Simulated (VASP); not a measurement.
# Mo (Im-3m) in VASP: further runs, part 2 of 2

VASP 6.6.1. Earlier steps stand in the parts before.

### 4 Elastic constants, LDA

Input file INCAR:

```
SYSTEM = Mo
  PREC = Accurate
  ENCUT = 600
  EDIFF = 1E-8
  ISMEAR = -1
  SIGMA = 0.05
  LREAL = .FALSE.
  LASPH = .TRUE.
  NELM = 80
  ALGO = Fast
  ISIF = 3
  LWAVE = .FALSE.
  LCHARG = .FALSE.
  NBANDS = 13
  IBRION = 6
  NFREE = 2
  POTIM = 0.015
  NSW = 1
```

Input file KPOINTS:

```
regular mesh
0
G
  9 9 9
  0 0 0
```

Input file POSCAR:

```
Mo
1.0
   -1.5838089719      1.5838089719      1.5838089719
    1.5838089719     -1.5838089719      1.5838089719
    1.5838089719      1.5838089719     -1.5838089719
Mo
1
Direct
    0.0000000000      0.0000000000      0.0000000000
```

Potentials or basis: VASP PAW LDA potentials, release 64 (Mo_sv).

Run with:

```bash
cat potpaw_LDA.64/Mo_sv/POTCAR > POTCAR
mpirun -np 1 vasp_std > vasp.out
```

OUTCAR:

```text
SYSTEM = Mo
   PREC = Accurate
   ENCUT = 600
   EDIFF = 1E-8
   ISMEAR = -1
   LREAL = .FALSE.
   LASPH = .TRUE.
   NELM = 80
   ISIF = 3
   IBRION = 6
   NFREE = 2
   POTIM = 0.015
   NSW = 1

 ion  position               nearest neighbor table
   1  0.000  0.000  0.000-

  LATTYP: Found a body centered cubic cell.
 ALAT       =     3.1676179438

  Lattice vectors:

 A1 = (  -1.5838089719,   1.5838089719,   1.5838089719)
 A2 = (   1.5838089719,  -1.5838089719,   1.5838089719)
 A3 = (   1.5838089719,   1.5838089719,  -1.5838089719)

Analysis of symmetry for initial positions (statically):
=====================================================================
 Subroutine PRICEL returns:
 Original cell was already a primitive cell.

 Routine SETGRP: Setting up the symmetry group for a
 body centered cubic supercell.

 Subroutine GETGRP returns: Found 48 space group operations
 (whereof 48 operations were pure point group operations)
 out of a pool of 48 trial point group operations.

The static configuration has the point symmetry O_h .

Analysis of symmetry for dynamics (positions and initial velocities):
=====================================================================
 Subroutine PRICEL returns:
 Original cell was already a primitive cell.

 Routine SETGRP: Setting up the symmetry group for a
 body centered cubic supercell.
[... 736 lines left out ...]
  Direction    XX          YY          ZZ          XY          YZ          ZX
  --------------------------------------------------------------------------------------
  -------------------------------------------------------------------------------------
  Total       -1.3259868     -1.3259868     -1.3259868      0.0000000      0.0000000      0.0000000
  in kB     -133.6846076   -133.6846076   -133.6846076      0.0000000      0.0000000      0.0000000
  external PRESSURE =    -133.6846076 kB  Pullay stress =       0.0000000 kB
[... 16 lines left out ...]
  FREE ENERGIE OF THE ION-ELECTRON SYSTEM (eV)
  ---------------------------------------------------
  free  energy   TOTEN  =       -12.1165789844 eV

  energy  without entropy=      -12.1111298929  energy(sigma->0) =      -12.11385444

 INTERNAL STRAIN TENSORS FROM STRAINED CELLS
 ============================================

 INTERNAL STRAIN TENSOR FOR ION    1 for displacements in x,y,z  (eV/Angst):
          X           Y           Z          XY          YZ          ZX
  --------------------------------------------------------------------------------
  x    -0.00000    -0.00000     0.00000     0.00000     0.00000    -0.00000
  y    -0.00000     0.00000    -0.00000     0.00000     0.00000    -0.00000
  z     0.00000     0.00000    -0.00000     0.00000     0.00000     0.00000

 INTERNAL STRAIN TENSORS FROM DISPLACED ATOMS
 ============================================

 INTERNAL STRAIN TENSOR FOR ION    1 for displacements in x,y,z  (eV/Angst):
          X           Y           Z          XY          YZ          ZX
  --------------------------------------------------------------------------------
  x     0.00000     0.00000     0.00000     0.00000     0.00000     0.00000
  y     0.00000     0.00000     0.00000     0.00000     0.00000     0.00000
  z     0.00000     0.00000     0.00000     0.00000     0.00000     0.00000

 Eigenvectors and eigenvalues of the dynamical matrix
 ----------------------------------------------------

   1 f  =    0.000000 THz     0.000000 2PiTHz    0.000000 cm-1     0.000000 meV
             X         Y         Z           dx          dy          dz
      0.000000  0.000000  0.000000     0.991454    0.130455    0.000000

   2 f  =    0.000000 THz     0.000000 2PiTHz    0.000000 cm-1     0.000000 meV
             X         Y         Z           dx          dy          dz
      0.000000  0.000000  0.000000     0.000000    0.000000    1.000000

   3 f  =    0.000000 THz     0.000000 2PiTHz    0.000000 cm-1     0.000000 meV
             X         Y         Z           dx          dy          dz
      0.000000  0.000000  0.000000     0.130455   -0.991454    0.000000

--------------------------------------------------------------------------------------------------------

 ELASTIC MODULI CONTR FROM IONIC RELAXATION (kBar)
 Direction    XX          YY          ZZ          XY          YZ          ZX
 --------------------------------------------------------------------------------
 XX           0.0000      0.0000      0.0000      0.0000      0.0000      0.0000
 YY           0.0000      0.0000      0.0000      0.0000      0.0000      0.0000
 ZZ           0.0000      0.0000      0.0000      0.0000      0.0000      0.0000
 XY           0.0000      0.0000      0.0000      0.0000      0.0000      0.0000
 YZ           0.0000      0.0000      0.0000      0.0000      0.0000      0.0000
 ZX           0.0000      0.0000      0.0000      0.0000      0.0000      0.0000
 --------------------------------------------------------------------------------

 TOTAL ELASTIC MODULI (kBar)
 Direction    XX          YY          ZZ          XY          YZ          ZX
 --------------------------------------------------------------------------------
 XX        4476.4514   1520.6838   1520.6838     -0.0000     -0.0000     -0.0000
 YY        1520.6838   4476.4514   1520.6838     -0.0000     -0.0000      0.0000
 ZZ        1520.6838   1520.6838   4476.4514      0.0000      0.0000      0.0000
 XY          -0.0000     -0.0000      0.0000    951.8472      0.0000      0.0000
 YZ          -0.0000     -0.0000      0.0000      0.0000    951.8472      0.0000
 ZX          -0.0000      0.0000      0.0000      0.0000      0.0000    951.8472
 --------------------------------------------------------------------------------
```

Run time: 2.5 min. Hardware: 1 thread of Intel Xeon Platinum 8488C (Sapphire Rapids), shared host; peak memory 0.21 GiB.

Results:

* Elastic constants C11, C12, C44: 434, 139, 95 GPa
* Voigt bulk modulus: 237 GPa

Elastic tensor in Voigt notation (GPa, in the Cartesian axes of the cell as first typed):
```
434 139 139   0   0   0
139 434 139   0   0   0
139 139 434   0   0   0
  0   0   0  95   0   0
  0   0   0   0  95   0
  0   0   0   0   0  95
```

Clamped-ion elastic tensor (GPa):
```
434 139 139   0   0   0
139 434 139   0   0   0
139 139 434   0   0   0
  0   0   0  95   0   0
  0   0   0   0  95   0
  0   0   0   0   0  95
```

Note on the elastic constants: the cell is under a tension of 13.4 GPa (a pressure of −13.4 GPa), the mean of the first three numbers on the first "in kB" line of OUTCAR. That line isn't among those quoted here. With IBRION = 6, VASP's tables follow a convention in which the nine constants of the upper-left block (C11, C12, …, C33) lack the cell's pressure, while stability, moduli and sound speeds follow from the slopes of stress against strain, which include it. So 13.4 GPa was taken from those nine, and the others, such as C44, are unchanged. That makes C11 434 GPa in place of 448, and the Voigt bulk modulus 237 GPa in place of 251. The table in the OUTCAR excerpt is as VASP printed it.

Caveat: the cell is under stress, which shifts elastic constants.

### 5 Electric field gradients, BLYP, non-collinear spin, zero start, spin-orbit coupling

Input file INCAR:

```
SYSTEM = Mo
PREC = Accurate
ENCUT = 520
EDIFF = 1E-8
ISMEAR = 0
SIGMA = 0.05
LREAL = .False.
LASPH = .True.
NELM = 150
ALGO = Normal
ISIF = 2
LWAVE = .False.
LCHARG = .False.
MAGMOM = 0 0 0
LORBIT = 11
LSORBIT = .True.
GGA_COMPAT = .False.
LORBMOM = .True.
LMAXMIX = 4
GGA = B5
ALDAX = 1.0
AGGAX = 1.0
AGGAC = 1.0
ALDAC = 0.0
LEFG = .True.
NBANDS = 25
```

Input file KPOINTS:

```
regular mesh
0
Gamma
  9 9 9
  0 0 0
```

POSCAR is that of step 4.

Potentials or basis: VASP PAW PBE potentials, release 64 (Mo_sv).

Run with:

```bash
cat potpaw_PBE.64/Mo_sv/POTCAR > POTCAR
mpirun -np 1 vasp_ncl > vasp.out
```

OUTCAR:

```text
SYSTEM = Mo
   PREC = Accurate
   ENCUT = 520
   EDIFF = 1E-8
   ISMEAR = 0
   LREAL = .False.
   LASPH = .True.
   NELM = 150
   ISIF = 2
   LORBIT = 11
   LSORBIT = .True.
   GGA = B5

 ion  position               nearest neighbor table
   1  0.000  0.000  0.000-

  LATTYP: Found a body centered cubic cell.
 ALAT       =     3.1676179438

  Lattice vectors:

 A1 = (  -1.5838089719,   1.5838089719,   1.5838089719)
 A2 = (   1.5838089719,  -1.5838089719,   1.5838089719)
 A3 = (   1.5838089719,   1.5838089719,  -1.5838089719)

Analysis of symmetry for initial positions (statically):
=====================================================================
 Subroutine PRICEL returns:
 Original cell was already a primitive cell.
[... 943 lines left out ...]
  1         0.000   0.000   0.000
 ----------------------------------------
            0.000   0.000   0.000

 Spin-Orbit-Coupling matrix elements

 Ion:    1  E_soc:     -0.2065896
 l=   1
     0.0000000    -0.0301342    -0.0301342
    -0.0301342     0.0000000    -0.0301342
    -0.0301342    -0.0301342     0.0000000
 l=   2
     0.0000000    -0.0010721     0.0000000    -0.0010721    -0.0032252
    -0.0010721     0.0000000    -0.0024189    -0.0010721    -0.0008063
     0.0000000    -0.0024189     0.0000000    -0.0024189     0.0000000
    -0.0010721    -0.0010721    -0.0024189     0.0000000    -0.0008063
    -0.0032252    -0.0008063     0.0000000    -0.0008063     0.0000000
 l=   3
     0.0000000     0.0000000     0.0000000     0.0000000     0.0000000     0.0000000     0.0000000
     0.0000000     0.0000000     0.0000000     0.0000000     0.0000000     0.0000000     0.0000000
     0.0000000     0.0000000     0.0000000     0.0000000     0.0000000     0.0000000     0.0000000
     0.0000000     0.0000000     0.0000000     0.0000000     0.0000000     0.0000000     0.0000000
     0.0000000     0.0000000     0.0000000     0.0000000     0.0000000     0.0000000     0.0000000
     0.0000000     0.0000000     0.0000000     0.0000000     0.0000000     0.0000000     0.0000000
     0.0000000     0.0000000     0.0000000     0.0000000     0.0000000     0.0000000     0.0000000

 total charge

# of ion       s       p       d       tot
------------------------------------------
    1        2.380   6.196   3.944  12.520

 magnetization (x)

# of ion       s       p       d       tot
------------------------------------------
    1        0.000  -0.000   0.000   0.000

 magnetization (y)

# of ion       s       p       d       tot
------------------------------------------
    1        0.000   0.000   0.000   0.000

 magnetization (z)

# of ion       s       p       d       tot
------------------------------------------
    1       -0.000   0.000   0.000  -0.000
```

OSZICAR:

```text
N       E                     dE             d eps       ncg     rms          rms(c)
DAV:   1     0.138750693195E+03    0.13875E+03   -0.80948E+03  1750   0.116E+03
DAV:   2    -0.750660317325E+01   -0.14626E+03   -0.14108E+03  2023   0.381E+02
DAV:   3    -0.101540829841E+02   -0.26475E+01   -0.26193E+01  1957   0.522E+01
DAV:   4    -0.101637111758E+02   -0.96282E-02   -0.96270E-02  1978   0.347E+00
DAV:   5    -0.101637867119E+02   -0.75536E-04   -0.75534E-04  1954   0.275E-01    0.132E+01
DAV:   6    -0.966540652125E+01    0.49838E+00   -0.66956E-01  1805   0.100E+01    0.369E+00
DAV:   7    -0.959751744240E+01    0.67889E-01   -0.13800E-01  2000   0.429E+00    0.101E+00
DAV:   8    -0.959503192453E+01    0.24855E-02   -0.26668E-03  1830   0.640E-01    0.750E-01
DAV:   9    -0.959484870394E+01    0.18322E-03   -0.85186E-04  1881   0.366E-01    0.107E-01
DAV:  10    -0.959488722613E+01   -0.38522E-04   -0.14293E-05  2017   0.448E-02    0.659E-02
DAV:  11    -0.959490135992E+01   -0.14134E-04   -0.21169E-05  1812   0.511E-02    0.606E-03
DAV:  12    -0.959490130850E+01    0.51417E-07   -0.14298E-07  2110   0.444E-03    0.254E-03
DAV:  13    -0.959490125950E+01    0.49000E-07   -0.31615E-08  1547   0.188E-03    0.264E-04
DAV:  14    -0.959490125816E+01    0.13374E-08   -0.54013E-10   967   0.282E-04
   1 F= -.95949013E+01 E0= -.95941546E+01  d E =-.149326E-02  mag=    -0.0000     0.0000    -0.0000
```

stdout:

```text
POSCAR found type information on POSCAR Mo
 POSCAR found :  1 types and       1 ions
 scaLAPACK will be used
 -----------------------------------------------------------------------------
|                                                                             |
|                                                                             |
|     You enforced a specific xc type in the INCAR file but a different       |
|     I HOPE YOU KNOW WHAT YOU ARE DOING!                                     |
|                                                                             |
 -----------------------------------------------------------------------------

 LDA part: xc-table for (Slater(with rela. corr.)+VWN5), standard interpolation
 POSCAR, INCAR and KPOINTS ok, starting setup
 FFT: planning ... GRIDC
 FFT: planning ... GRID_SOFT
 FFT: planning ... GRID
 WAVECAR not read
 entering main loop
ion   1
```

It took 39 s on 1 thread of AMD EPYC 7R13 (Zen 3), shared host; peak memory 0.14 GiB.

What came out:

```
Free energy                                           : -9.5949 eV
Pressure                                              : 8.9 GPa
Net moment                                            : 0.00 μB per cell
Valence electrons inside the program's atomic spheres : Mo 12.52
```

Moments on the atoms (μB; x, y, z):
```
Mo  0.00 0.00 0.00
```

Caveat: without QUAD_EFG the Cq values of the log hold for a quadrupole moment of 1 mb, not for the nuclei; the PAW data sets were made with another functional, which shifts forces and pressure a little.
